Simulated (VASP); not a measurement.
Si3N: single point with PBE+D3(BJ)

The system is Si3N, a slab with vacuum.

```xyz
8
Lattice="3.8333 0.0000 0.0000 0.0000 5.4212 0.0000 0.0000 0.0000 22.4878" Properties=species:S:1:pos:R:3 pbc="T T T"
Si    1.9167    0.0000    4.0000
Si    0.0000    1.3553    4.0000
Si    0.0000    2.7316    5.8663
Si    1.9167    4.0448    5.8663
Si    1.9167    0.0466    7.6878
Si    0.0000    1.3087    7.6878
N     1.9167    4.5643   10.7878
N     1.9167    4.5643   11.8878
```

- Program: VASP 6.6.1
- Task: single point
- Functional: PBE
- Dispersion: D3(BJ)
- Potentials or basis: VASP PAW PBE potentials, release 64 (Si, N_h)
- Cutoff: 1000 eV
- k mesh: 7 × 5 × 1
- Occupations: gaussian, width 0.05 eV
- Spin: no spin polarisation

```
Largest force              : 0.557 eV/Å
Band gap on the k mesh     : zero (bands 17 and 18 overlap by 0.26 eV)
Dispersion energy per atom : -0.204 eV
```

Forces in eV/Å, atoms in the order of the input:
```
Si   0.000  0.549 -0.057
Si   0.000 -0.555 -0.049
Si   0.000 -0.106  0.002
Si   0.000  0.069  0.009
Si   0.000  0.061 -0.155
Si   0.000  0.031  0.124
N    0.000 -0.073 -0.320
N    0.000  0.024  0.445
```

Levels at points of the mesh, in eV from the Fermi level:
| k point | band 15 | band 16 | band 17 | band 18 | band 19 | band 20 |
| --- | --- | --- | --- | --- | --- | --- |
| (0.00, 0.00, 0.00) | -0.70 | -0.42 | -0.32 | 0.25 | 1.17 | 2.05 |

Wall time 27 min on 1 thread of AMD EPYC 7R43 64-Core Processor (Zen 3), with other jobs on the host, peak memory 1.1 GiB.
